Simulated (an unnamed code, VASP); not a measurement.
**One calculation of Ni, two programs**

The input INCAR:

```
PREC     = Accurate       # precision mode
ENCUT    = 520            # plane-wave cutoff, eV
EDIFF    = 1E-7           # SCF threshold, eV
ISMEAR   = -1             # smearing method
SIGMA    = 0.05           # smearing width, eV
LREAL    = False          # projectors in reciprocal space
LASPH    = True           # aspherical terms in the spheres
NELM     = 150            # most SCF steps
ALGO     = Normal         # electronic algorithm
ISIF     = 2              # what is computed and relaxed
LWAVE    = False          # write WAVECAR
LCHARG   = False          # write CHGCAR
LNONCOLLINEAR= True           # non-collinear magnetism
MAGMOM   = 0 0 0.5 0 0 -0.5 # initial moments
LORBIT   = 11             # projections on sites
LMAXMIX  = 4              # l up to which the mixer works
NBANDS   = 32             # bands
```

Contents of KPOINTS:

```
regular mesh
0
Gamma
  11 11 11
```

POSCAR

```
Ni
1.0
    2.7674309400      0.0000000000      0.0000000000
    0.0000000000      2.7674309400      0.0000000000
    0.0000000000      0.0000000000      2.7674309400
Ni
2
Direct
    0.0000000000      0.0000000000      0.0000000000
    0.5000000000      0.5000000000      0.5000000000
```

Input for the unnamed code:

```yaml
crystal:
  lattice:
    - [2.76743094, 0.0, 0.0]
    - [0.0, 2.76743094, 0.0]
    - [0.0, 0.0, 2.76743094]
  atoms:
    - { symbol: Ni, position: [0.0, 0.0, 0.0], spin: 0.5, spin_axis: [0.0, 0.0, 1.0] }
    - { symbol: Ni, position: [0.5, 0.5, 0.5], spin: 0.5, spin_axis: [0.0, 0.0, -1.0] }
magnetization:
  noncollinear: true
kpoints:
  mp_grid: { grid: [11, 11, 11] }
scf:
  occupations: { method: fermi_dirac, width: 0.05 }
  lower_state_search: "off"
hamiltonian:
  xc: lda
  pseudopotentials: { kind: paw }
output:
  eigenvalues: false
```

Alike in both runs: task single point; functional LDA; k mesh 11 × 11 × 11; occupations fermi-dirac, width 0.05 eV; non-collinear spin.

|  | VASP | unnamed code |
| --- | --- | --- |
| version | VASP 6.6.1 | unnamed code |
| potentials or method | VASP PAW LDA potentials, release 64 (Ni) | PAW with the unnamed code's default frozen-core files, scalar-relativistic |
| plane-wave cutoff (eV) | 520 | 420 |
| valence electrons in the cell | 20 | 36 |

|  | VASP | unnamed code | unnamed code less VASP |
| --- | --- | --- | --- |
| net moment per atom (μB) | 0.00 | 0.00 | 0.000 |

LDA's correlation is that of Perdew and Zunger in VASP and of Perdew and Wang (1992) in the unnamed code. VASP's potentials hold 20 valence electrons a cell and the unnamed code's 36, so a difference there can come from the potentials and not from the codes. The unnamed code's warnings: seeded moment not kept.

Time and hardware:

|  | unnamed code | VASP |
| --- | --- | --- |
| wall time | 22 s | not given |
| run on | 2 threads | 1 core |
| processor | Arm Neoverse V1 | AMD EPYC 9R45 (Zen 5) |
| launch command | `dft run input.yaml --threads 2 --pin off --max-ram 4096MiB --backend cpu --events-out ev --progress --plain --runs-dir out` | `mpirun -np 1 vasp_ncl > vasp.out` |

Each time is that of a single run on a host shared with other jobs, which can slow it. A run may also have computed things that aren't shown. The unnamed code was a development build.
